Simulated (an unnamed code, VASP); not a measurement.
# One calculation of Sn2TeS, two programs

```
CELL_PARAMETERS angstrom
4.33869 0.00000 0.00000
0.00000 4.32183 0.00000
0.00000 0.00000 6.15000
ATOMIC_POSITIONS crystal
S 0.00000 0.00000 0.00000
Sn 0.00000 0.00000 0.50000
Sn 0.50000 0.50000 0.00000
Te 0.50000 0.50000 0.50000
```

Change from the starting cell: uniaxial_x strain +0.4%.

Alike in both runs: task single point; functional r2SCAN; k mesh 6 × 6 × 4; occupations fermi-dirac, width 0.02 eV; no spin polarisation.

|  | VASP | unnamed code |
| --- | --- | --- |
| version | VASP 6.6.1 | unnamed code |
| potentials or method | VASP PAW PBE potentials, release 64 (S, Sn_d, Te) | plane waves, PAW |
| plane-wave cutoff (eV) | 520 | 500 |
| valence electrons in the cell | 40 | 50 |

|  | VASP | unnamed code | unnamed code less VASP |
| --- | --- | --- | --- |
| pressure (GPa) | -0.2 | -0.2 | 0.00 |

VASP's potentials were made for PBE, not for r2SCAN. The functional is the same, so the differences come from potentials, cutoffs and numerics. VASP's potentials hold 40 valence electrons a cell and the unnamed code's 50, so a difference there can come from the potentials and not from the codes.

Spin-orbit coupling is off throughout.

Time and hardware:

|  | VASP | unnamed code |
| --- | --- | --- |
| wall time | not given | 14 s |
| run on | 1 core | 4 threads |
| processor | Intel Xeon Platinum 8259CL (Skylake/Cascade Lake) | Arm Neoverse N1 |
| launch command | `mpirun -np 1 vasp_std > vasp.out` | `dft run input.yaml --threads 4 --pin off --max-ram 3686MiB --backend cpu --events-out ev --progress --plain --runs-dir out` |

Each run was timed once on a shared host, so it is rough. A time includes anything else that the run computed. The unnamed code was a development build. These times show the scale of the cost.
